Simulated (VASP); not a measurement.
# Cd3O (P-6m2) in VASP: single point with PBE

Aim: the single point of Cd3O with PBE.

All numbers are computed with VASP 6.6.1; they aren't measurements. Logs are shortened: lines on timing, memory, paths and dates and some standing lists are left out, and cuts for length are marked.

### 1 The cell of the first run

It takes space group P-6m2 (No. 187, hexagonal). The conventional cell has a = 3.276 Å, b = 3.276 Å, c = 7.883 Å, α = 90.00°, β = 90.00°, γ = 120.00°. Cd (site symmetry -6m2) has 12 Cd at 3.09 to 3.28 Å and 2 O at 3.94 Å within 4.1 Å. Within 3.3 Å of Cd (site symmetry 3m) lie 3 O at 2.41 Å and 10 Cd at 2.99 to 3.28 Å. Within 3.3 Å of O (site symmetry -6m2) lie 6 Cd at 2.41 Å and 6 O at 3.28 Å.

The cell was generated, and may not be a known phase.

### 2 Single point, PBE

File INCAR:

```
PREC     = Accurate       # precision mode
ENCUT    = 600            # plane-wave cutoff, eV
EDIFF    = 1E-6           # SCF threshold, eV
ISMEAR   = 0              # smearing method
SIGMA    = 0.1            # smearing width, eV
LREAL    = F              # projectors in reciprocal space
LASPH    = T              # aspherical terms in the spheres
NELM     = 120            # most SCF steps
ALGO     = Normal         # electronic algorithm
ISIF     = 2              # what is computed and relaxed
LWAVE    = F              # write WAVECAR
LCHARG   = F              # write CHGCAR
GGA      = PE             # functional
NBANDS   = 29             # bands
GGA_COMPAT= F
```

File KPOINTS:

```
regular mesh
0
Gamma
  6 6 2
```

File POSCAR:

```
Cd3O
1.0
    3.2764201157      0.0000000000      0.0000000000
   -1.6382100579      2.8374630537      0.0000000000
    0.0000000000      0.0000000000      7.8832821218
Cd O
3 1
Direct
    0.6666666667      0.3333333333      0.5000000000
    0.3333333333      0.6666666667      0.1898488604
    0.3333333333      0.6666666667      0.8101511396
    0.6666666667      0.3333333333      0.0000000000
```

Potentials or basis: VASP PAW PBE potentials, release 64 (Cd, O).

Launch:

```sh
cat potpaw_PBE.64/Cd/POTCAR potpaw_PBE.64/O/POTCAR > POTCAR
mpirun -np 1 vasp_std > vasp.out
```

OUTCAR:

```text
PREC = Accurate
   ENCUT = 600
   EDIFF = 1E-6
   ISMEAR = 0
   LREAL = F
   LASPH = T
   NELM = 120
   ISIF = 2
   GGA = PE

 ion  position               nearest neighbor table
   1  0.667  0.333  0.500-   2 3.09   3 3.09   2 3.09   3 3.09   2 3.09   3 3.09
   2  0.333  0.667  0.190-   4 2.41   4 2.41   4 2.41   3 2.99   1 3.09   1 3.09   1 3.09
   3  0.333  0.667  0.810-   4 2.41   4 2.41   4 2.41   2 2.99   1 3.09   1 3.09   1 3.09
   4  0.667  0.333  0.000-   2 2.41   3 2.41   2 2.41   3 2.41   2 2.41   3 2.41

  LATTYP: Found a hexagonal cell.
 ALAT       =     3.2764201157
 C/A-ratio  =     2.4060657191

  Lattice vectors:

 A1 = (   3.2764201157,   0.0000000000,   0.0000000000)
 A2 = (  -1.6382100579,   2.8374630537,   0.0000000000)
 A3 = (   0.0000000000,   0.0000000000,   7.8832821218)

Analysis of symmetry for initial positions (statically):
=====================================================================
 Subroutine PRICEL returns:
 Original cell was already a primitive cell.

 Routine SETGRP: Setting up the symmetry group for a
 hexagonal supercell.

 Subroutine GETGRP returns: Found 12 space group operations
 (whereof 12 operations were pure point group operations)
 out of a pool of 24 trial point group operations.

The static configuration has the point symmetry D_3h.

Analysis of symmetry for dynamics (positions and initial velocities):
=====================================================================
 Subroutine PRICEL returns:
 Original cell was already a primitive cell.

 Routine SETGRP: Setting up the symmetry group for a
 hexagonal supercell.

 Subroutine GETGRP returns: Found 12 space group operations
 (whereof 12 operations were pure point group operations)
 out of a pool of 24 trial point group operations.

The dynamic configuration has the point symmetry D_3h.

 Subroutine INISYM returns: Found 12 space group operations
 (whereof 12 operations are pure point group operations),
 and found     1 'primitive' translations

----------------------------------------------------------------------------------------

                                     Primitive cell

  volume of cell :      73.2887

  direct lattice vectors                    reciprocal lattice vectors
     3.276420116  0.000000000  0.000000000     0.305211165  0.176213748  0.000000000
    -1.638210058  2.837463054  0.000000000     0.000000000  0.352427496  0.000000000
     0.000000000  0.000000000  7.883282122     0.000000000  0.000000000  0.126850718

  length of vectors
     3.276420116  3.276420116  7.883282122     0.352427496  0.352427496  0.126850718

  position of ions in fractional coordinates (direct lattice)
     0.666666667  0.333333333  0.500000000
     0.333333333  0.666666667  0.189848860
     0.333333333  0.666666667  0.810151140
     0.666666667  0.333333333  0.000000000

  ion indices of the primitive-cell ions
   primitive index   ion index
                 1           1
                 2           2
                 3           3
                 4           4

----------------------------------------------------------------------------------------

 KPOINTS: regular mesh

Automatic generation of k-mesh.
 Grid dimensions read from file:
 generate k-points for:    6    6    2

 Generating k-lattice:

  Cartesian coordinates                     Fractional coordinates (reciprocal lattice)
     0.050868527  0.029368958  0.000000000     0.166666667  0.000000000  0.000000000
     0.000000000  0.058737916  0.000000000     0.000000000  0.166666667  0.000000000
     0.000000000  0.000000000  0.063425359     0.000000000  0.000000000  0.500000000

  Length of vectors
     0.058737916  0.058737916  0.063425359

  Shift w.r.t. Gamma in fractional coordinates (k-lattice)
     0.000000000  0.000000000  0.000000000

 Subroutine IBZKPT returns following result:
 ===========================================

 Found     14 irreducible k-points:

 Following reciprocal coordinates:
            Coordinates               Weight
  0.000000  0.000000  0.000000      1.000000
  0.166667  0.000000  0.000000      6.000000
  0.333333  0.000000  0.000000      6.000000
  0.500000  0.000000  0.000000      3.000000
  0.166667  0.166667  0.000000      6.000000
  0.333333  0.166667  0.000000     12.000000
  0.333333  0.333333  0.000000      2.000000
  0.000000  0.000000  0.500000      1.000000
  0.166667  0.000000  0.500000      6.000000
  0.333333  0.000000  0.500000      6.000000
  0.500000  0.000000  0.500000      3.000000
  0.166667  0.166667  0.500000      6.000000
  0.333333  0.166667  0.500000     12.000000
  0.333333  0.333333  0.500000      2.000000
   k-points           NKPTS =     14   k-points in BZ     NKDIM =     14   number of bands    NBANDS=     29
   number of dos      NEDOS =    301   number of ions     NIONS =      4
   total plane-waves  NPLWV =  50176
   dimension x,y,z NGX =    28 NGY =   28 NGZ =   64
   dimension x,y,z NGXF=    56 NGYF=   56 NGZF=  128
   ions per type =               3   1
   NGX,Y,Z   is equivalent  to a cutoff of  14.21, 14.21, 13.50 a.u.
   NGXF,Y,Z  is equivalent  to a cutoff of  28.41, 28.41, 26.99 a.u.
 SYSTEM =  unknown system
   PREC   = accura    normal or accurate (medium, high low for compatibility)
   ISTART =      0    job   : 0-new  1-cont  2-samecut
   ICHARG =      2    charge: 1-file 2-atom 10-const
   ISPIN  =      1    spin polarized calculation?
   LNONCOLLINEAR =      F non collinear calculations
   LSORBIT =      F    spin-orbit coupling
   LASPH  =      T    aspherical Exc in radial PAW
   ENCUT  =  600.0 eV  44.10 Ry    6.64 a.u.   6.54  6.54 15.74*2*pi/ulx,y,z
   NELM   =    120;   NELMIN=  2; NELMDL= -5     # of ELM steps
   EDIFF  = 0.1E-05   stopping-criterion for ELM
   LREAL  =      F    real-space projection
   EDIFFG = 0.1E-04   stopping-criterion for IOM
   NSW    =      0    number of steps for IOM
   IBRION =     -1    ionic relax: 0-MD 1-quasi-New 2-CG
   NFREE  =      0    steps in history (QN), initial steepest desc. (CG)
   ISIF   =      2    stress and relaxation
   ISYM   =      2    0-nonsym 1-usesym 2-fastsym
   POTIM  = 0.5000    time-step for ionic-motion
   TEBEG  =    0.0;   TEEND  =   0.0 temperature during run
   PSTRESS=    0.0 pullay stress
   NELECT =      42.0000    total number of electrons
   NUPDOWN=      -1.0000    fix difference up-down
   EMIN   =  10.00;   EMAX   =-10.00  energy-range for DOS
   EFERMI =   0.00;   METHOD = LEGACY
   ISMEAR =     0;   SIGMA  =   0.10  broadening in eV -4-tet -1-fermi 0-gaus
   EFERMI_NEDOS =   21; number of points for ismear=-14 and -15
   IALGO  =     38    algorithm
   IMIX   =      4    mixing-type and parameters
     AMIX     =   0.40;   BMIX     =  1.00
     AMIX_MAG =   1.60;   BMIX_MAG =  1.00
  volume/ion in A,a.u.               =      18.32       123.64
  Fermi-wavevector in a.u.,A,eV,Ry     =   1.359812  2.569673 25.158391  1.849090
  Thomas-Fermi vector in A             =   2.486528
   LORBIT       =      0    0 simple, 1 ext, 2 COOP (PROOUT), +10 PAW based schemes
   GGA     = PE    functional components
   LHFCALC =     F    Hartree Fock is set to
   AEXX    =    0.0000 exact exchange contribution
   IVDW    =     0    specifies the selected vdW correction
   LEPSILON=     F    determine dielectric tensor
   LRPA    =     F    only Hartree local field effects (RPA)
 non-spin polarized calculation
 Gauss-broadening in eV      SIGMA  =   0.10
  energy-cutoff  :      600.00
  volume of cell :       73.29
 maximum number of plane-waves:      2479
 NGX is ok and might be reduce to    28

 number of electron      41.9999994 magnetization

 Free energy of the ion-electron system (eV)
  ---------------------------------------------------
  ext. energy  EPLUGINS =         0.00000000
  ---------------------------------------------------
  free energy    TOTEN  =        -8.59276250 eV

  energy without entropy =       -8.58641094  energy(sigma->0) =       -8.58958672

 E-fermi :   2.8533     XC(G=0): -10.9752

 val. band max:        2.6873460410   @ k =   0.3333   0.3333   0.5000
 cond. band min:       2.9243320073   @ k =   0.3333   0.1667   0.0000
 fundamental gap:      0.2369859663
 Fermi energy:         2.8532782160

 k-point     1 :       0.0000    0.0000    0.0000
  band No.  band energies     occupation
      1     -15.2438      2.00000
      2      -6.7347      2.00000
      3      -6.4824      2.00000
      4      -6.4824      2.00000
      5      -6.2383      2.00000
      6      -6.2383      2.00000
[... 21 lines left out ...]
     28      15.2519      0.00000
     29      15.2519      0.00000

 k-point     2 :       0.1667    0.0000    0.0000
  band No.  band energies     occupation
      1     -15.1502      2.00000
      2      -6.6801      2.00000
      3      -6.4922      2.00000
      4      -6.3700      2.00000
      5      -6.3505      2.00000
      6      -6.2465      2.00000
[... 21 lines left out ...]
     28      13.0856      0.00000
     29      14.2803      0.00000

 k-point     3 :       0.3333    0.0000    0.0000
  band No.  band energies     occupation
      1     -14.9587      2.00000
      2      -6.8036      2.00000
      3      -6.6280      2.00000
      4      -6.5384      2.00000
      5      -6.2978      2.00000
      6      -6.2287      2.00000
[... 21 lines left out ...]
     28      10.9236      0.00000
     29      12.3839      0.00000

 k-point     4 :       0.5000    0.0000    0.0000
  band No.  band energies     occupation
      1     -14.8605      2.00000
      2      -6.8793      2.00000
      3      -6.7543      2.00000
      4      -6.6366      2.00000
      5      -6.3354      2.00000
      6      -6.3301      2.00000
[... 277 lines left out ...]
     28      12.5675      0.00000
     29      13.0857      0.00000

 k-point    13 :       0.3333    0.1667    0.5000
  band No.  band energies     occupation
      1     -14.8614      2.00000
      2      -6.7301      2.00000
      3      -6.6885      2.00000
      4      -6.5270      2.00000
      5      -6.4686      2.00000
      6      -6.1570      2.00000
[... 21 lines left out ...]
     28       9.3366      0.00000
     29      12.0180      0.00000

 k-point    14 :       0.3333    0.3333    0.5000
  band No.  band energies     occupation
      1     -14.8130      2.00000
      2      -6.7542      2.00000
      3      -6.6246      2.00000
      4      -6.4655      2.00000
      5      -6.3977      2.00000
      6      -6.3162      2.00000
[... 21 lines left out ...]
     28       9.9506      0.00000
     29      10.4391      0.00000

------------------------ aborting loop because EDIFF is reached ----------------------------------------

  FORCE on cell =-STRESS in cart. coord.  units (eV):
  Direction    XX          YY          ZZ          XY          YZ          ZX
  --------------------------------------------------------------------------------------
  -------------------------------------------------------------------------------------
  Total        0.1032835      0.1032835      0.8490556     -0.0000000      0.0000000      0.0000000
  in kB        2.2578994      2.2578994     18.5613627     -0.0000000      0.0000000      0.0000000
  external PRESSURE =       7.6923872 kB  Pullay stress =       0.0000000 kB

 VOLUME and BASIS-vectors are now :
 -----------------------------------------------------------------------------
  energy-cutoff  :      600.00
  volume of cell :       73.29
      direct lattice vectors                 reciprocal lattice vectors
     3.276420116  0.000000000  0.000000000     0.305211165  0.176213748  0.000000000
    -1.638210058  2.837463054  0.000000000     0.000000000  0.352427496  0.000000000
     0.000000000  0.000000000  7.883282122     0.000000000  0.000000000  0.126850718

 POSITION                                       TOTAL-FORCE (eV/Angst)
 -----------------------------------------------------------------------------------
      1.63821      0.94582      3.94164         0.000000      0.000000      0.000000
     -0.00000      1.89164      1.49663        -0.000000      0.000000     -0.117049
     -0.00000      1.89164      6.38665        -0.000000      0.000000      0.117049
      1.63821      0.94582      0.00000        -0.000000      0.000000      0.000000
 -----------------------------------------------------------------------------------
    total drift:                               -0.000000      0.000000     -0.000000

  FREE ENERGIE OF THE ION-ELECTRON SYSTEM (eV)
  ---------------------------------------------------
  free  energy   TOTEN  =        -8.5927625005 eV

  energy  without entropy=       -8.5864109429  energy(sigma->0) =       -8.58958672
```

It took 79 s on 1 thread of Intel Xeon 8481C, shared host; peak memory 0.22 GiB.

What came out:

| Item | Value |
| --- | --- |
| Free energy | -8.5928 eV |
| Pressure | 0.8 GPa |
| Largest force | 0.117 eV/Å |
| Band gap on the k mesh | zero (bands 21 and 22 overlap by 1.69 eV) |

Forces on the atoms (eV/Å):
```
Cd   0.000  0.000  0.000
Cd   0.000  0.000 -0.117
Cd   0.000  0.000  0.117
O    0.000  0.000  0.000
```

Caveat: the k points lie up to 0.40 Å⁻¹ apart, too coarse for converged energies and pressures of a metal.

The gap in the log of VASP goes by the Fermi energy; the results here count the filled bands.